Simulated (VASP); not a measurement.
**Si: single point with LDA**

The system is Si.

```
CELL_PARAMETERS angstrom
0.00000 2.68832 2.71547
2.68832 0.00000 2.71547
2.68832 2.68832 0.00000
ATOMIC_POSITIONS crystal
Si 0.50000 0.50000 0.50000
Si 0.75000 0.75000 0.75000
```

This cell differs from its parent crystal: equal xx and yy strain of -1 %.

```json
{
 "Program": "VASP 6.6.1",
 "Task": "single point",
 "Functional": "LDA",
 "Potentials or basis": "VASP PAW LDA potentials, release 64 (Si)",
 "Cutoff": "500 eV",
 "k mesh": "12 × 12 × 12",
 "Occupations": "fermi-dirac, width 0.08 eV",
 "Spin": "no spin polarisation",
 "Dipole correction": "no",
 "Further INCAR settings": "ALGO = Normal; EDIFF = 1e-06; NBANDS = 11"
}
```

```json
{"Pressure": "0.4 GPa", "Band gap on the k mesh": "0.38 eV (least direct gap 2.50 eV)"}
```

Stress tensor (GPa, compression positive):
```
 0.76  0.00  0.00
 0.00  0.76  0.00
 0.00  0.00 -0.22
```

Levels at points of the mesh, in eV from the valence-band top:
| k point | band 1 | band 2 | band 3 | band 4 | band 5 | band 6 | band 7 | band 8 |
| --- | --- | --- | --- | --- | --- | --- | --- | --- |
| (0.00, 0.00, 0.00) | -12.12 | -0.07 | 0.00 | 0.00 | 2.50 | 2.50 | 2.53 | 3.41 |
| (0.50, 0.00, 0.00) | -9.73 | -7.11 | -1.29 | -1.19 | 1.47 | 3.22 | 3.30 | 7.52 |
| (0.50, 0.50, 0.00) | -7.94 | -7.94 | -2.88 | -2.88 | 0.60 | 0.60 | 10.14 | 10.14 |
| (0.50, 0.00, 0.50) | -7.88 | -7.88 | -2.95 | -2.95 | 0.52 | 0.52 | 10.10 | 10.10 |

Wall time 31 s on 1 thread of Intel Xeon 8481C, with other jobs on the host, peak memory 0.17 GiB.

Caveat: the cell differs from its parent crystal (equal xx and yy strain of -1 %). A k mesh can miss the band edges.
